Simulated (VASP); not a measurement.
Write the native input for VASP 6.6.1 that does the following.

```yaml
Task: single point
Functional: PBE
Potentials_or_basis: VASP PAW PBE potentials, release 64 (Al, Ga_d, N)
Cutoff: 520 eV
k_mesh: 1 × 1 × 1
Occupations: fermi-dirac, width 0.01 eV
Spin: collinear spin
Fixed_moment: 1 μB
Dipole_correction: no
Further_INCAR_settings: LREAL = Auto; ALGO = Normal; EDIFF = 1e-06; NBANDS = 92
```

The structure of Al15GaN15 (a cell with a defect) lies in POSCAR:

```
Al15GaN15
1.0
    6.2595139300      0.0000000600      0.0000000000
   -3.1297570200      5.4208980500      0.0000000000
    0.0000000000      0.0000000000     10.0348065100
Al Ga N
15 1 15
Direct
    0.3341931587      0.1656210782      0.2328139559
    0.3329844881      0.1669835831      0.7477820317
    0.1652632116      0.3345676258      0.9938722775
    0.3322268519      0.6648051572      0.2451288919
    0.1647160020      0.8293059468      0.5034183763
    0.3339328944      0.6691217851      0.7524648325
    0.1650393125      0.8305669925      0.9960892609
    0.8349510186      0.1676179743      0.2451231120
    0.6703749918      0.3351536854      0.5035625744
    0.8306789075      0.1658273116      0.7525135629
    0.6693785154      0.3349391453      0.9960447160
    0.8338833414      0.6659649225      0.2456010485
    0.6659833556      0.8338896837      0.4983801128
    0.8328200550      0.6672261527      0.7499415153
    0.6666559374      0.8331743040      0.9997888838
    0.1815093447      0.3183966887      0.5065476843
    0.1658072928      0.3339658804      0.1861417057
    0.3340767498      0.1658496381      0.9427851938
    0.1633463743      0.3363909399      0.7079224690
    0.3367863222      0.6715938847      0.4392696556
    0.1639770877      0.8285195458      0.1873953422
    0.3369206561      0.6700410054      0.9432272551
    0.1653748518      0.8313332862      0.6941968431
    0.8281389327      0.1631168751      0.4392951668
    0.6712895856      0.3359297561      0.1873389385
    0.8297794348      0.1628908978      0.9432659205
    0.6687124105      0.3346434379      0.6943592777
    0.8325352035      0.6673453211      0.4412307298
    0.6671887178      0.8326029965      0.1930799561
    0.8319963116      0.6680555356      0.9406850038
    0.6659873741      0.8338232740      0.6900180879
```

One way to write it, as run:

INCAR

```
SYSTEM = Al15GaN15
ALGO = Normal
EDIFF = 1E-6
ENCUT = 520
GGA = PE
GGA_COMPAT = .False.
ISIF = 2
ISMEAR = -1
ISPIN = 2
LASPH = .True.
LCHARG = .True.
LELF = .True.
LORBIT = 11
LREAL = Auto
LVHAR = .True.
LWAVE = .False.
MAGMOM = 0.01 0 0 0 0 0.02 0 0 0 0.01 0 0 0 0 0 0.01 0.02 0.01 0.23 0 0.01 0.03 0.04 0 0.01 0.03 0 0.01 0.01 0 0.01
NBANDS = 92
NELM = 200
NUPDOWN = 1.0
PREC = Accurate
SIGMA = 0.01
```

KPOINTS

```
k-points
0
Gamma
  1 1 1
  0 0 0
```

Potentials or basis: VASP PAW PBE potentials, release 64 (Al, Ga_d, N).

Command:

```bash
$ cat potpaw_PBE.64/Al/POTCAR potpaw_PBE.64/Ga_d/POTCAR potpaw_PBE.64/N/POTCAR > POTCAR
$ mpirun -np 1 vasp_gam > vasp.out
```

It gave:

| Quantity | Value |
| --- | --- |
| Pressure | 1.6 GPa |
| Largest force | 0.026 eV/Å |
| Net moment | 1.00 μB per cell |
| Site moments | Al +0.09, +0.01, +0.00, -0.00 (each value once); Ga +0.05; N +0.01, +0.00, +0.03, +0.02, -0.00 (each value once) μB |
| Valence electrons inside the program's atomic spheres | Al 0.79, 0.78, 0.77, 0.76 (each value once); Ga 11.64; N 3.88, 3.87, 3.80, 3.89, 3.84 (each value once) |

Caveat: the k points lie up to 1.16 Å⁻¹ apart, too coarse for converged energies, forces and pressures; the total moment is fixed, so each spin has its own Fermi level and the state may be an excited one.

It took 3 min on 1 thread of Intel Xeon 8481C (shared host), peak memory 0.56 GiB.
